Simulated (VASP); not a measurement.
A run of VASP 6.6.1 is set up as follows.

The input INCAR:

```
SYSTEM = Sc3H
ALGO = Normal
EDIFF = 1E-7
ENCUT = 520
GGA = PE
ISIF = 2
ISMEAR = 0
LASPH = .True.
LCHARG = .False.
LREAL = .False.
LWAVE = .False.
NBANDS = 25
NELM = 100
PREC = Accurate
SIGMA = 0.1
```

File KPOINTS:

```
k-points
0
Gamma
  16 16 16
  0 0 0
```

Contents of POSCAR:

```
Sc3H
1.0
   -2.0098209140      2.0098209140      5.0538455132
    2.0098209140     -2.0098209140      5.0538455132
    2.0098209140      2.0098209140     -5.0538455132
Sc H
3 1
Direct
    0.5000000000      0.5000000000      0.0000000000
    0.2500000000      0.7500000000      0.5000000000
    0.7500000000      0.2500000000      0.5000000000
    0.0000000000      0.0000000000      0.0000000000
```

Potentials or basis: VASP PAW PBE potentials, release 64 (Sc_sv, H).

Command:

```console
$ cat potpaw_PBE.64/Sc_sv/POTCAR potpaw_PBE.64/H/POTCAR > POTCAR
$ mpirun -np 1 vasp_std > vasp.out
```

Task: Predict the pressure.

Result: 0.0 GPa.

Task: What does it give for the band gap on the k mesh?

Result: Zero (bands 17 and 18 overlap by 0.66 eV).

Run time: the PBE single point behind this (4 atoms in its input) took 24 min (wall time) on one MPI rank of Intel Xeon Platinum 8488C (Sapphire Rapids). The host was shared with other jobs, which can slow a run.
